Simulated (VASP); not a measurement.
# Ga2BAs3 (P3m1) in VASP: further runs, part 2 of 2

VASP 6.6.1.

### 3 Single point, PBE

This run uses another cell than the first one, of 20.35 Å³/atom, 1.032 times its volume.

File INCAR:

```
SYSTEM = Ga2BAs3
PREC = Accurate ; ENCUT = 520
EDIFF = 1E-6 ; ISMEAR = -1
SIGMA = 0.02 ; LREAL = .FALSE.
LASPH = .TRUE. ; NELM = 80
ALGO = Normal ; ISIF = 2
LWAVE = .FALSE. ; LCHARG = .FALSE.
GGA = PE ; NBANDS = 31
```

File KPOINTS:

```
regular mesh
0
G
  12 12 4
  0 0 0
```

File POSCAR:

```
Ga2BAs3
1.0
    3.8478988442      0.0000000000      0.0000000000
   -1.9239494221      3.3323781503      0.0000000000
    0.0000000000      0.0000000000      9.5234294709
B Ga As
1 2 3
Direct
    0.0000000000      0.0000000000      0.0062360399
    0.6666666667      0.3333333333      0.6782817907
    0.3333333333      0.6666666667      0.3222875918
    0.6666666667      0.3333333333      0.9385857068
    0.3333333333      0.6666666667      0.5803057157
    0.0000000000      0.0000000000      0.2243031551
```

Potentials or basis: VASP PAW PBE potentials, release 64 (B, Ga_d, As).

Run with:

```sh
cat potpaw_PBE.64/B/POTCAR potpaw_PBE.64/Ga_d/POTCAR potpaw_PBE.64/As/POTCAR > POTCAR
mpirun -np 1 vasp_std > vasp.out
```

OUTCAR:

```text
SYSTEM = Ga2BAs3
   PREC = Accurate
   ENCUT = 520
   EDIFF = 1E-6
   ISMEAR = -1
   LREAL = .FALSE.
   LASPH = .TRUE.
   NELM = 80
   ISIF = 2
   GGA = PE

 ion  position               nearest neighbor table
   1  0.000  0.000  0.006-   6 2.08   4 2.31   4 2.31   4 2.31
   2  0.667  0.333  0.678-   5 2.41   5 2.41   5 2.41   4 2.48
   3  0.333  0.667  0.322-   6 2.41   6 2.41   6 2.41   5 2.46
   4  0.667  0.333  0.939-   1 2.31   1 2.31   1 2.31   2 2.48
   5  0.333  0.667  0.580-   2 2.41   2 2.41   2 2.41   3 2.46
   6  0.000  0.000  0.224-   1 2.08   3 2.41   3 2.41   3 2.41

[... 1022 lines left out ...]
  -------------------------------------------------------------------------------------
  Total        0.1417824      0.1417824      0.1940570      0.0000000      0.0000000      0.0000000
  in kB        1.8602086      1.8602086      2.5460594      0.0000000      0.0000000      0.0000000
  external PRESSURE =       2.0888256 kB  Pullay stress =       0.0000000 kB

 VOLUME and BASIS-vectors are now :
 -----------------------------------------------------------------------------
  energy-cutoff  :      520.00
  volume of cell :      122.12
      direct lattice vectors                 reciprocal lattice vectors
     3.847898844  0.000000000  0.000000000     0.259882092  0.150042996  0.000000000
    -1.923949422  3.332378150  0.000000000     0.000000000  0.300085991  0.000000000
     0.000000000  0.000000000  9.523429471     0.000000000  0.000000000  0.105004190

 POSITION                                       TOTAL-FORCE (eV/Angst)
 -----------------------------------------------------------------------------------
      0.00000      0.00000      0.05939         0.000000     -0.000000     -0.034932
      1.92395      1.11079      6.45957        -0.000000      0.000000      0.007537
     -0.00000      2.22159      3.06928         0.000000     -0.000000      0.000475
      1.92395      1.11079      8.93855         0.000000     -0.000000      0.002329
     -0.00000      2.22159      5.52650        -0.000000      0.000000      0.000493
      0.00000      0.00000      2.13614         0.000000     -0.000000      0.024099
 -----------------------------------------------------------------------------------
    total drift:                               -0.000002      0.000001      0.000884

  FREE ENERGIE OF THE ION-ELECTRON SYSTEM (eV)
  ---------------------------------------------------
  free  energy   TOTEN  =       -26.8440094244 eV

  energy  without entropy=      -26.8438425334  energy(sigma->0) =      -26.84392598
```

stdout:

```text
POSCAR found type information on POSCAR B GaAs
 POSCAR found :  3 types and       6 ions
 scaLAPACK will be used
 LDA part: xc-table for (Slater+PW92), standard interpolation
 POSCAR, INCAR and KPOINTS ok, starting setup
 FFT: planning ... GRIDC
 FFT: planning ... GRID_SOFT
 FFT: planning ... GRID
 WAVECAR not read
 entering main loop
```

It took 4.2 min on 1 thread of Intel Xeon 6975P-C, shared host; peak memory 0.41 GiB.

Results:

```
Free energy            : -26.8440 eV
Pressure               : 0.2 GPa
Largest force          : 0.035 eV/Å
Band gap on the k mesh : zero (filled and empty bands touch)
```

Forces in eV/Å, atoms in the order of the input:
```
B    0.000  0.000 -0.035
Ga   0.000  0.000  0.008
Ga   0.000  0.000  0.000
As   0.000  0.000  0.002
As   0.000  0.000  0.000
As   0.000  0.000  0.024
```

Levels at points of the mesh, in eV from the Fermi level:
| k point | band 18 | band 19 | band 20 | band 21 | band 22 | band 23 | band 24 | band 25 | band 26 | band 27 |
| --- | --- | --- | --- | --- | --- | --- | --- | --- | --- | --- |
| (0.00, 0.00, 0.00) | -0.79 | -0.79 | -0.63 | -0.03 | -0.01 | -0.01 | 1.13 | 1.91 | 2.76 | 2.76 |
| (0.50, 0.00, 0.00) | -3.50 | -3.20 | -3.02 | -2.03 | -1.70 | 0.87 | 1.14 | 2.06 | 2.41 | 3.84 |
| (0.00, 0.00, 0.50) | -2.04 | -0.55 | -0.55 | -0.30 | -0.30 | 0.08 | 1.86 | 2.34 | 2.96 | 2.96 |
| (0.50, 0.00, 0.50) | -3.93 | -3.44 | -2.39 | -1.71 | -1.33 | 0.60 | 1.21 | 2.03 | 2.81 | 3.19 |

### 4 Single point, r2SCAN

File POSCAR:

```
Ga2BAs3
1.0
    3.8089396349      0.0000000000      0.0000000000
   -1.9044698175      3.2986384853      0.0000000000
    0.0000000000      0.0000000000      9.4135273083
B Ga As
1 2 3
Direct
    0.0000000000      0.0000000000      0.0061213695
    0.6666666667      0.3333333333      0.6776312314
    0.3333333333      0.6666666667      0.3227224396
    0.6666666667      0.3333333333      0.9374376138
    0.3333333333      0.6666666667      0.5804118010
    0.0000000000      0.0000000000      0.2256755446
```

File INCAR.step1:

```
PREC = Accurate
ENCUT = 520
ISMEAR = -1
SIGMA = 0.02
LREAL = F
LASPH = T
NELM = 60
NBANDS = 31
GGA = PE
ALGO = Normal
EDIFF = 1E-4
LWAVE = T
LCHARG = F
```

File INCAR.step2:

```
PREC = Accurate
ENCUT = 520
EDIFF = 1E-6
ISMEAR = -1
SIGMA = 0.02
LREAL = F
LASPH = T
NELM = 60
ALGO = Normal
ISIF = 2
LWAVE = F
LCHARG = F
METAGGA = R2SCAN
LMIXTAU = T
NBANDS = 31
ISTART = 1
```

File KPOINTS:

```
regular mesh
0
Gamma
  12 12 4
```

Run with:

```sh
cat potpaw_PBE.64/B/POTCAR potpaw_PBE.64/Ga_d/POTCAR potpaw_PBE.64/As/POTCAR > POTCAR
cp INCAR.step1 INCAR
mpirun -np 1 vasp_std > vasp.out
cp INCAR.step2 INCAR
mpirun -np 1 vasp_std > vasp.out
```

Run time: 13 min. Hardware: 1 thread of Intel Xeon 6975P-C, shared host; peak memory 0.4 GiB.

The run converged. Its results:

```yaml
Free_energy: -75.2423 eV
Pressure: 0.1 GPa
Largest_force: 0.018 eV/Å
Band_gap_on_the_k_mesh: 0.34 eV, direct
```

Forces in eV/Å, atoms in the order of the input:
```
B    0.000  0.000 -0.018
Ga   0.000  0.000  0.006
Ga   0.000  0.000 -0.005
As   0.000  0.000  0.004
As   0.000  0.000  0.002
As   0.000  0.000  0.010
```

Levels at points of the mesh, in eV from the valence-band top:
| k point | band 19 | band 20 | band 21 | band 22 | band 23 | band 24 | band 25 | band 26 |
| --- | --- | --- | --- | --- | --- | --- | --- | --- |
| (0.00, 0.00, 0.00) | -0.87 | -0.58 | 0.00 | 0.00 | 0.34 | 1.83 | 2.39 | 3.06 |
| (0.50, 0.00, 0.00) | -3.39 | -3.20 | -2.19 | -1.85 | 1.13 | 1.38 | 2.43 | 2.86 |
| (0.00, 0.00, 0.50) | -0.60 | -0.60 | -0.33 | -0.33 | 0.42 | 2.40 | 2.88 | 3.29 |
| (0.50, 0.00, 0.50) | -3.64 | -2.60 | -1.81 | -1.43 | 0.95 | 1.57 | 2.31 | 3.18 |

Caveat: the PAW data sets were made with another functional, which shifts forces and pressure a little. A k mesh can miss the band edges.

### 5 Overview

| level | cell | gap on the mesh (eV) | pressure (GPa) | largest force (eV/Å) |
| --- | --- | --- | --- | --- |
| PBE | a = 3.809, b = 3.809, c = 9.414 Å, angles 90.0, 90.0, 120.0°, 6 atoms | 0.11 | 2.8 | 0.18 |
| PBE | a = 3.848, b = 3.848, c = 9.523 Å, angles 90.0, 90.0, 120.0°, 6 atoms | none | 0.2 | 0.03 |
| r2SCAN | a = 3.809, b = 3.809, c = 9.414 Å, angles 90.0, 90.0, 120.0°, 6 atoms | 0.34 | 0.1 | 0.02 |

Alike in all rows: task single point; potentials or basis VASP PAW PBE potentials, release 64 (B, Ga_d, As); no spin polarisation; k mesh 12 × 12 × 4; cutoff (eV) 520; smearing fermi-dirac 0.02 eV.

Caveats: the PAW data sets were made with another functional, which shifts forces and pressure a little (some runs).

Absolute energies hang on the potentials; compare differences alone.
